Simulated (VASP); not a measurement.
Crystal: BF.

```
CELL_PARAMETERS angstrom
-1.83967 1.83967 1.74180
1.83967 -1.83967 1.74180
1.83967 1.83967 -1.74180
ATOMIC_POSITIONS crystal
B 0.25000 0.75000 0.50000
F 0.00000 0.00000 0.00000
```

The cell was generated, and may not be a known phase.

| Quantity | Value |
| --- | --- |
| Program | VASP 6.6.1 |
| Task | relaxation of cell and atoms |
| Functional | PBE |
| Potentials or basis | VASP PAW PBE potentials, release 64 (B, F) |
| Cutoff | 600 eV |
| k mesh | 8 × 8 × 8 |
| Occupations | gaussian, width 0.2 eV |
| Spin | no spin polarisation |

At the start: pressure 11.2 GPa; volume 11.79 Å³/atom.

**Question.** How do energy, volume and symmetry change on relaxing?

**Answer.** Over 3 steps the energy falls by 70.8 meV/atom and the volume is 13.98 Å³/atom (+18.5 %); space group I-4m2 (No. 119, to 0.1 Å) before and after.

Step by step:
| step | energy change (eV) | largest force (eV/Å) | pressure (GPa) | volume (Å³) |
| --- | --- | --- | --- | --- |
| 1 | 0.0000 | 0.0000 | 11.25 | 23.58 |
| 2 | -0.1317 | 0.0000 | 2.53 | 26.51 |
| 3 | -0.1416 | 0.0000 | -0.42 | 27.95 |

Final structure:
```
CELL_PARAMETERS angstrom
-1.97159 1.97159 1.79776
1.97159 -1.97159 1.79776
1.97159 1.97159 -1.79776
ATOMIC_POSITIONS crystal
B 0.25000 0.75000 0.50000
F 0.00000 0.00000 0.00000
```

Caveat: the volume moved by over 15 % at a fixed basis, so the end points are rough.

Cost: the PBE cell relaxation behind this (2 atoms in its input) took 23 s (wall time) on one MPI rank of Intel Xeon 8481C. Command: `mpirun -np 1 vasp_std > vasp.out`. The host was shared with other jobs, which can slow a run.
